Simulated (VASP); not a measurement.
Crystal: Be3ZnSe4.

```xyz
8
Lattice="5.3064 0.0000 0.0000 0.0000 5.3064 0.0000 0.0000 0.0000 5.3064" Properties=species:S:1:pos:R:3 pbc="T T T"
Be    2.6532    0.0000    0.0000
Be    0.0000    0.0000    2.6532
Be    0.0000    2.6532    0.0000
Zn    2.6532    2.6532    2.6532
Se    3.9798    1.3266    3.9798
Se    3.9798    3.9798    1.3266
Se    1.3266    1.3266    1.3266
Se    1.3266    3.9798    3.9798
```

- Program: VASP 6.6.1
- Task: relaxation of cell and atoms
- Functional: PBE
- Potentials or basis: VASP PAW PBE potentials, release 64 (Be, Zn, Se)
- Cutoff: 600 eV
- k mesh: 4 × 4 × 4
- Occupations: gaussian, width 0.1 eV
- Spin: no spin polarisation

At the start: pressure 2.1 GPa; volume 18.68 Å³/atom.

**Question.** Where does the relaxation end?

**Answer.** Over 4 steps the energy falls by 55.4 meV/atom and the volume is 18.84 Å³/atom (+0.9 %); space group P-43m (No. 215, to 0.1 Å) before and after.

Step by step:
```tsv
step	energy change (eV)	largest force (eV/Å)	pressure (GPa)	volume (Å³)
1	0.0000	1.9234	2.10	149.42
2	-0.4077	0.3290	-1.50	154.77
3	-0.4119	0.1693	-1.86	155.43
4	-0.4434	0.0224	0.10	150.76
```

Final structure:
```
Be Zn Se
1.0
     5.32221    0.00000    0.00000
     0.00000    5.32221    0.00000
     0.00000    0.00000    5.32221
Be Zn Se
3 1 4
Cartesian
  2.6611 0.0000 0.0000
  0.0000 0.0000 2.6611
  5.3222 2.6611 0.0000
  2.6611 2.6611 2.6611
  4.0611 1.2611 4.0611
  4.0611 4.0611 1.2611
  1.2611 1.2611 1.2611
  1.2611 4.0611 4.0611
```

Run time: the PBE cell relaxation behind this (8 atoms in its input) took 1.9 min of wall time on one MPI rank of AMD EPYC 7R13 (Zen 3). Command: `mpirun -np 1 vasp_std > vasp.out`. The host was shared with other jobs.
